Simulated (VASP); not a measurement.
Wanted: the native input for a VASP 6.6.1 run.

```yaml
Task: single point
Functional: PBEsol
Potentials_or_basis: VASP PAW PBE potentials, release 64 (Mn_pv, Hg)
Cutoff: 500 eV
k_mesh: 9 × 9 × 9
Occupations: fermi-dirac, width 0.05 eV
Spin: collinear spin, ferromagnetic start
Starting_moments: "[2.8, 0.0] μB"
Dipole_correction: no
Further_INCAR_settings: ALGO = Normal; EDIFF = 1e-06; NBANDS = 24
```

The structure of MnHg lies in POSCAR:

```
MnHg
1.0
    3.3906122387      0.0000000000      0.0000000000
    0.0000000000      3.3906122387      0.0000000000
    0.0000000000      0.0000000000      3.3906122387
Mn Hg
1 1
Direct
    0.5000000000      0.5000000000      0.5000000000
    0.0000000000      0.0000000000      0.0000000000
```

These files were run (other wordings do the same):

INCAR

```
PREC = Accurate
ENCUT = 500
EDIFF = 1E-6
ISMEAR = -1
SIGMA = 0.05
LREAL = False
LASPH = True
NELM = 200
ALGO = Normal
ISIF = 2
LWAVE = False
LCHARG = False
ISPIN = 2
MAGMOM = 2.8 0
LORBIT = 11
LMAXMIX = 4
GGA = PS
NBANDS = 24
GGA_COMPAT = False
```

KPOINTS

```
Automatic mesh
0
Gamma
  9 9 9
```

Potentials or basis: VASP PAW PBE potentials, release 64 (Mn_pv, Hg).

Launch:

```bash
$ cat potpaw_PBE.64/Mn_pv/POTCAR potpaw_PBE.64/Hg/POTCAR > POTCAR
$ mpirun -np 1 vasp_std > vasp.out
```

It gave:

| Item | Value |
| --- | --- |
| Pressure | -8.0 GPa |
| Net moment | 4.07 μB per cell |
| Site moments | Mn +3.94; Hg -0.04 μB |
| Valence electrons inside the program's atomic spheres | Mn 11.34; Hg 10.53 |

Caveat: the cell stands under tension; the PAW data sets were made with another functional, which shifts forces and pressure a little.

It took 110 s on 1 thread of Intel Xeon 8481C (shared host), peak memory 0.2 GiB.
